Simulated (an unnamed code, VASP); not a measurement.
One calculation of LiCl, two programs

The input INCAR:

```
PREC = Accurate
ENCUT = 520
EDIFF = 1E-6
ISMEAR = 0
SIGMA = 0.1
LREAL = False
LASPH = True
NELM = 60
ALGO = Normal
ISIF = 2
LWAVE = False
LCHARG = False
GGA = PE
NBANDS = 30
```

KPOINTS

```
regular mesh
0
Gamma
  4 6 4
```

POSCAR

```
LiCl
1.0
    4.2293013300      0.0000000000      0.0000000000
    0.0000000000      3.0051782700      0.0000000000
   -1.2699401700      0.0000000000      7.1983021200
Li Cl
4 4
Direct
    0.2259386800      0.6595428100      0.8871688900
    0.7740613200      0.1595428100      0.6128311100
    0.7740613200      0.3404571900      0.1128311100
    0.2259386800      0.8404571900      0.3871688900
    0.2740613200      0.3404571900      0.6128311100
    0.7259386800      0.8404571900      0.8871688900
    0.7259386800      0.6595428100      0.3871688900
    0.2740613200      0.1595428100      0.1128311100
```

Input for the unnamed code:

```yaml
crystal:
  lattice:
    - [4.22930133, 0.0, 0.0]
    - [0.0, 3.00517827, 0.0]
    - [-1.26994017, 0.0, 7.19830212]
  atoms:
    - { symbol: Li, position: [0.22593868, 0.65954281, 0.88716889] }
    - { symbol: Li, position: [0.77406132, 0.15954281, 0.61283111] }
    - { symbol: Li, position: [0.77406132, 0.34045719, 0.11283111] }
    - { symbol: Li, position: [0.22593868, 0.84045719, 0.38716889] }
    - { symbol: Cl, position: [0.27406132, 0.34045719, 0.61283111] }
    - { symbol: Cl, position: [0.72593868, 0.84045719, 0.88716889] }
    - { symbol: Cl, position: [0.72593868, 0.65954281, 0.38716889] }
    - { symbol: Cl, position: [0.27406132, 0.15954281, 0.11283111] }
basis:
  ecutwfc: 420
kpoints:
  mp_grid: { grid: [4, 6, 4] }
hamiltonian:
  xc: pbe
scf:
  occupations: { method: gaussian, width: 0.1 }
  lower_state_search: "off"
output:
  forces: true
  stress: true
  eigenvalues: true
```

Alike in both runs: task single point; functional PBE; k mesh 4 × 6 × 4; occupations gaussian, width 0.1 eV; no spin polarisation.

|  | VASP | unnamed code |
| --- | --- | --- |
| version | VASP 6.6.1 | unnamed code |
| potentials or method | VASP PAW PBE potentials, release 64 (Li_sv, Cl) | scalar-relativistic, plane waves, PAW |
| plane-wave cutoff (eV) | 520 | 420 |
| valence electrons in the cell | 40 | 40 |

The unnamed code gave:

* gap on the k mesh at the Fermi level (eV): 4.85
* least direct gap on the mesh (eV): 5.48
* rms of the force components (eV/Å): 0.436

Question: Which values does VASP return?

Answer: gap on the k mesh at the Fermi level (eV): 4.88; least direct gap on the mesh (eV): 5.52; rms of the force components (eV/Å): 0.438.

Atom by atom the forces differ by 0.004 eV/Å (rms over components). With one functional, cell and mesh, what is left measures potentials, basis and numerics.

Noted on VASP's run: the cutoff is under 1.25 times that of the potentials, so the pressure is a little rough.

How long it took:

|  | unnamed code | VASP |
| --- | --- | --- |
| wall time | 6 s | not given |
| run on | 1 thread | 1 core |
| processor | Arm Neoverse V1 | AMD EPYC 9R45 (Zen 5) |
| launch command | `dft run input.yaml --threads 1 --pin off --max-ram 2560MiB --backend cpu --events-out ev --progress --plain --runs-dir out` | `mpirun -np 1 vasp_std > vasp.out` |

Each time is that of a single run on a shared host, so it is rough. A run may also have computed things that aren't shown. The unnamed code was a development build. These times show the scale of the cost.
